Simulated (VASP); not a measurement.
# Pb (Fm-3m) in VASP: single point with PBE+D3(BJ)

Aim: the single point of Pb with PBE+D3(BJ).

Program: VASP 6.6.1. These are calculated values, not measurements. Logs are shortened: lines on timing, memory, paths and dates and some standing lists are left out, and cuts for length are marked.

### 1 The cell of the first run

Symmetry: Fm-3m, No. 225, cubic system. Conventional cell: a = 4.958 Å, b = 4.958 Å, c = 4.958 Å, α = 90.00°, β = 90.00°, γ = 90.00°. Within 4.6 Å of Pb (site symmetry m-3m) lie 12 Pb at 3.51 Å.

### 2 Single point, PBE+D3(BJ)

File INCAR:

```
ALGO = Normal ; EDIFF = 1E-6
ENCUT = 500 ; GGA = PE
GGA_COMPAT = F ; ISIF = 2
ISMEAR = 0 ; IVDW = 12
LASPH = T ; LCHARG = T
LELF = T ; LREAL = F
LVHAR = T ; LWAVE = F
NBANDS = 13 ; NELM = 120
PREC = Accurate ; SIGMA = 0.1
```

File KPOINTS:

```
k-points
0
Gamma
  14 14 14
```

File POSCAR:

```
Pb
1.0
    0.0000000000      2.4791079886      2.4791079886
    2.4791079886      0.0000000000      2.4791079886
    2.4791079886      2.4791079886      0.0000000000
Pb
1
Direct
    0.0000000000      0.0000000000      0.0000000000
```

Potentials or basis: VASP PAW PBE potentials, release 64 (Pb_d).

Launch:

```console
$ cat potpaw_PBE.64/Pb_d/POTCAR > POTCAR
$ mpirun -np 1 vasp_std > vasp.out
```

OUTCAR:

```text
EDIFF = 1E-6
   ENCUT = 500
   GGA = PE
   ISIF = 2
   ISMEAR = 0
   IVDW = 12
   LASPH = T
   LREAL = F
   NELM = 120
   PREC = Accurate
 IVDW          = 12

 ion  position               nearest neighbor table
   1  0.000  0.000  0.000-

  LATTYP: Found a face centered cubic cell.
 ALAT       =     4.9582159772

  Lattice vectors:

 A1 = (   0.0000000000,   2.4791079886,   2.4791079886)
 A2 = (   2.4791079886,   0.0000000000,   2.4791079886)
 A3 = (   2.4791079886,   2.4791079886,   0.0000000000)

Analysis of symmetry for initial positions (statically):
=====================================================================
 Subroutine PRICEL returns:
 Original cell was already a primitive cell.

 Routine SETGRP: Setting up the symmetry group for a
 face centered cubic supercell.

 Subroutine GETGRP returns: Found 48 space group operations
 (whereof 48 operations were pure point group operations)
 out of a pool of 48 trial point group operations.

The static configuration has the point symmetry O_h .

Analysis of symmetry for dynamics (positions and initial velocities):
=====================================================================
 Subroutine PRICEL returns:
 Original cell was already a primitive cell.

 Routine SETGRP: Setting up the symmetry group for a
 face centered cubic supercell.

 Subroutine GETGRP returns: Found 48 space group operations
 (whereof 48 operations were pure point group operations)
 out of a pool of 48 trial point group operations.

The dynamic configuration has the point symmetry O_h .

 Subroutine INISYM returns: Found 48 space group operations
 (whereof 48 operations are pure point group operations),
 and found     1 'primitive' translations

----------------------------------------------------------------------------------------

                                     Primitive cell

  volume of cell :      30.4731

  direct lattice vectors                    reciprocal lattice vectors
     0.000000000  2.479107989  2.479107989    -0.201685446  0.201685446  0.201685446
     2.479107989  0.000000000  2.479107989     0.201685446 -0.201685446  0.201685446
     2.479107989  2.479107989  0.000000000     0.201685446  0.201685446 -0.201685446

  length of vectors
     3.505988140  3.505988140  3.505988140     0.349329439  0.349329439  0.349329439

  position of ions in fractional coordinates (direct lattice)
     0.000000000  0.000000000  0.000000000

  ion indices of the primitive-cell ions
   primitive index   ion index
                 1           1

----------------------------------------------------------------------------------------

 KPOINTS: k-points

Automatic generation of k-mesh.
 Grid dimensions read from file:
 generate k-points for:   14   14   14

 Generating k-lattice:

  Cartesian coordinates                     Fractional coordinates (reciprocal lattice)
    -0.014406103  0.014406103  0.014406103     0.071428571  0.000000000  0.000000000
     0.014406103 -0.014406103  0.014406103     0.000000000  0.071428571  0.000000000
     0.014406103  0.014406103 -0.014406103     0.000000000  0.000000000  0.071428571

  Length of vectors
     0.024952103  0.024952103  0.024952103

  Shift w.r.t. Gamma in fractional coordinates (k-lattice)
     0.000000000  0.000000000  0.000000000

 Subroutine IBZKPT returns following result:
 ===========================================

 Found    104 irreducible k-points:

 Following reciprocal coordinates:
            Coordinates               Weight
  0.000000  0.000000  0.000000      1.000000
  0.071429  0.000000  0.000000      8.000000
  0.142857  0.000000  0.000000      8.000000
  0.214286  0.000000  0.000000      8.000000
  0.285714  0.000000  0.000000      8.000000
  0.357143  0.000000  0.000000      8.000000
[... 16 lines left out ...]
  0.214286  0.142857  0.000000     24.000000
  0.285714  0.142857  0.000000     24.000000
 [... further k-points ...]
   k-points           NKPTS =    104   k-points in BZ     NKDIM =    104   number of bands    NBANDS=     13
   number of dos      NEDOS =    301   number of ions     NIONS =      1
   total plane-waves  NPLWV =  21952
   dimension x,y,z NGX =    28 NGY =   28 NGZ =   28
   dimension x,y,z NGXF=    56 NGYF=   56 NGZF=   56
   ions per type =               1
   NGX,Y,Z   is equivalent  to a cutoff of  13.28, 13.28, 13.28 a.u.
   NGXF,Y,Z  is equivalent  to a cutoff of  26.55, 26.55, 26.55 a.u.
 SYSTEM =  unknown system
   PREC   = accura    normal or accurate (medium, high low for compatibility)
   ISTART =      0    job   : 0-new  1-cont  2-samecut
   ICHARG =      2    charge: 1-file 2-atom 10-const
   ISPIN  =      1    spin polarized calculation?
   LNONCOLLINEAR =      F non collinear calculations
   LSORBIT =      F    spin-orbit coupling
   LASPH  =      T    aspherical Exc in radial PAW
   ENCUT  =  500.0 eV  36.75 Ry    6.06 a.u.   6.39  6.39  6.39*2*pi/ulx,y,z
   NELM   =    120;   NELMIN=  2; NELMDL= -5     # of ELM steps
   EDIFF  = 0.1E-05   stopping-criterion for ELM
   LREAL  =      F    real-space projection
   EDIFFG = 0.1E-04   stopping-criterion for IOM
   NSW    =      0    number of steps for IOM
   IBRION =     -1    ionic relax: 0-MD 1-quasi-New 2-CG
   NFREE  =      0    steps in history (QN), initial steepest desc. (CG)
   ISIF   =      2    stress and relaxation
   ISYM   =      2    0-nonsym 1-usesym 2-fastsym
   POTIM  = 0.5000    time-step for ionic-motion
   TEBEG  =    0.0;   TEEND  =   0.0 temperature during run
   PSTRESS=    0.0 pullay stress
   NELECT =      14.0000    total number of electrons
   NUPDOWN=      -1.0000    fix difference up-down
   EMIN   =  10.00;   EMAX   =-10.00  energy-range for DOS
   EFERMI =   0.00;   METHOD = LEGACY
   ISMEAR =     0;   SIGMA  =   0.10  broadening in eV -4-tet -1-fermi 0-gaus
   EFERMI_NEDOS =   21; number of points for ismear=-14 and -15
   IALGO  =     38    algorithm
   IMIX   =      4    mixing-type and parameters
     AMIX     =   0.40;   BMIX     =  1.00
     AMIX_MAG =   1.60;   BMIX_MAG =  1.00
  volume/ion in A,a.u.               =      30.47       205.64
  Fermi-wavevector in a.u.,A,eV,Ry     =   1.263219  2.387138 21.711128  1.595723
  Thomas-Fermi vector in A             =   2.396587
   LORBIT       =      0    0 simple, 1 ext, 2 COOP (PROOUT), +10 PAW based schemes
   GGA     = PE    functional components
   LHFCALC =     F    Hartree Fock is set to
   AEXX    =    0.0000 exact exchange contribution
   IVDW    =    12    specifies the selected vdW correction
   LEPSILON=     F    determine dielectric tensor
   LRPA    =     F    only Hartree local field effects (RPA)
 non-spin polarized calculation
 Gauss-broadening in eV      SIGMA  =   0.10
  energy-cutoff  :      500.00
  volume of cell :       30.47
 maximum number of plane-waves:       785
 NGX is ok and might be reduce to    28

 number of electron      13.9999999 magnetization

 Free energy of the ion-electron system (eV)
  ---------------------------------------------------
  ext. energy  EPLUGINS =         0.00000000
  ---------------------------------------------------
  free energy    TOTEN  =        -3.55861798 eV

  energy without entropy =       -3.55645410  energy(sigma->0) =       -3.55753604

 E-fermi :   7.2627     XC(G=0): -10.1611

 val. band max:        7.1217286199   @ k =   0.3571   0.1429   0.0714
 cond. band min:       7.2648536932   @ k =   0.3571   0.2143   0.0000
 fundamental gap:      0.1431250733
 Fermi energy:         7.2626545218

 k-point     1 :       0.0000    0.0000    0.0000
  band No.  band energies     occupation
      1      -9.8416      2.00000
      2      -9.8416      2.00000
      3      -9.8416      2.00000
      4      -9.7037      2.00000
      5      -9.7037      2.00000
      6      -4.4940      2.00000
      7      14.6059      0.00000
      8      14.6059      0.00000
      9      14.6059      0.00000
     10      16.9867      0.00000
     11      18.5031      0.00000
     12      19.6747      0.00000
     13      19.6747      0.00000

 k-point     2 :       0.0714    0.0000    0.0000
  band No.  band energies     occupation
      1      -9.8418      2.00000
      2      -9.8343      2.00000
      3      -9.8343      2.00000
      4      -9.7042      2.00000
      5      -9.7042      2.00000
      6      -4.3963      2.00000
      7      13.4163      0.00000
      8      14.4827      0.00000
      9      14.4827      0.00000
     10      16.7534      0.00000
     11      19.0381      0.00000
     12      19.8939      0.00000
     13      19.8939      0.00000

 k-point     3 :       0.1429    0.0000    0.0000
  band No.  band energies     occupation
      1      -9.8430      2.00000
      2      -9.8178      2.00000
      3      -9.8178      2.00000
      4      -9.7017      2.00000
      5      -9.7017      2.00000
      6      -4.1029      2.00000
      7      11.2567      0.00000
      8      14.1696      0.00000
      9      14.1696      0.00000
     10      16.4637      0.00000
     11      19.8607      0.00000
     12      20.3254      0.00000
     13      20.3942      0.00000

 k-point     4 :       0.2143    0.0000    0.0000
  band No.  band energies     occupation
      1      -9.8466      2.00000
      2      -9.8066      2.00000
      3      -9.8066      2.00000
      4      -9.6846      2.00000
      5      -9.6846      2.00000
      6      -3.6156      2.00000
      7       9.0368      0.00000
      8      13.7743      0.00000
      9      13.7743      0.00000
     10      16.2514      0.00000
     11      19.1697      0.00000
     12      19.8851      0.00000
     13      19.8851      0.00000

 k-point     5 :       0.2857    0.0000    0.0000
  band No.  band energies     occupation
      1      -9.8529      2.00000
      2      -9.8095      2.00000
      3      -9.8095      2.00000
      4      -9.6499      2.00000
      5      -9.6499      2.00000
      6      -2.9461      2.00000
      7       6.9576      1.99998
      8      13.3852      0.00000
      9      13.3852      0.00000
     10      16.1451      0.00000
     11      18.2713      0.00000
     12      19.2473      0.00000
     13      19.2473      0.00000
[... 257 lines left out ...]
 k-point    22 :       0.1429    0.1429    0.0000
  band No.  band energies     occupation
      1      -9.8722      2.00000
      2      -9.7874      2.00000
      3      -9.7874      2.00000
      4      -9.7368      2.00000
      5      -9.6810      2.00000
      6      -3.9729      2.00000
      7      12.1860      0.00000
      8      12.9026      0.00000
      9      12.9026      0.00000
     10      15.7923      0.00000
     11      17.7208      0.00000
     12      21.7738      0.00000
     13      21.8384      0.00000

 k-point    23 :       0.2143    0.1429    0.0000
  band No.  band energies     occupation
      1      -9.8814      2.00000
      2      -9.7718      2.00000
      3      -9.7646      2.00000
      4      -9.7416      2.00000
      5      -9.6654      2.00000
      6      -3.6155      2.00000
      7      10.4827      0.00000
      8      12.3495      0.00000
      9      12.6569      0.00000
     10      15.8321      0.00000
     11      16.8418      0.00000
     12      21.3678      0.00000
     13      22.2425      0.00000

 k-point    24 :       0.2857    0.1429    0.0000
  band No.  band energies     occupation
      1      -9.8819      2.00000
      2      -9.7846      2.00000
      3      -9.7569      2.00000
      4      -9.7155      2.00000
      5      -9.6355      2.00000
      6      -3.0693      2.00000
      7       8.4602      0.00000
      8      11.9350      0.00000
      9      12.1754      0.00000
     10      15.6469      0.00000
     11      17.2374      0.00000
     12      20.9315      0.00000
     13      21.6005      0.00000

 [... further k-points ...]

------------------------ aborting loop because EDIFF is reached ----------------------------------------

 Edisp (eV)   -0.40760

 E8    (eV) :    -0.2066

  FORCE on cell =-STRESS in cart. coord.  units (eV):
  Direction    XX          YY          ZZ          XY          YZ          ZX
  --------------------------------------------------------------------------------------
  -------------------------------------------------------------------------------------
  Total      -0.00795    -0.00795    -0.00795    -0.00000    -0.00000     0.00000
  in kB      -0.41781    -0.41781    -0.41781    -0.00000    -0.00000     0.00000
  external pressure =       -0.42 kB  Pullay stress =        0.00 kB

 VOLUME and BASIS-vectors are now :
 -----------------------------------------------------------------------------
  energy-cutoff  :      500.00
  volume of cell :       30.47
      direct lattice vectors                 reciprocal lattice vectors
     0.000000000  2.479107989  2.479107989    -0.201685446  0.201685446  0.201685446
     2.479107989  0.000000000  2.479107989     0.201685446 -0.201685446  0.201685446
     2.479107989  2.479107989  0.000000000     0.201685446  0.201685446 -0.201685446

 POSITION                                       TOTAL-FORCE (eV/Angst)
 -----------------------------------------------------------------------------------
      0.00000      0.00000      0.00000         0.000000      0.000000     -0.000000
 -----------------------------------------------------------------------------------
    total drift:                               -0.000000     -0.000000     -0.000000

  FREE ENERGIE OF THE ION-ELECTRON SYSTEM (eV)
  ---------------------------------------------------
  free  energy   TOTEN  =        -3.9662199995 eV

  energy  without entropy=       -3.9640561202  energy(sigma->0) =       -3.96513806
```

Wall time 18 s (1 thread of Intel Xeon (Emerald Rapids), shared host); peak memory 0.19 GiB.

What came out:

| Property | Result |
| --- | --- |
| Free energy | -3.9662 eV |
| Pressure | 0.0 GPa |
| Band gap on the k mesh | zero (bands 7 and 8 overlap by 8.93 eV) |
| Dispersion energy per atom | -0.408 eV |

Caveat: spin-orbit coupling is left out, which moves the levels of the heavy elements.

The gap in the log of VASP goes by the Fermi energy; the results here count the filled bands.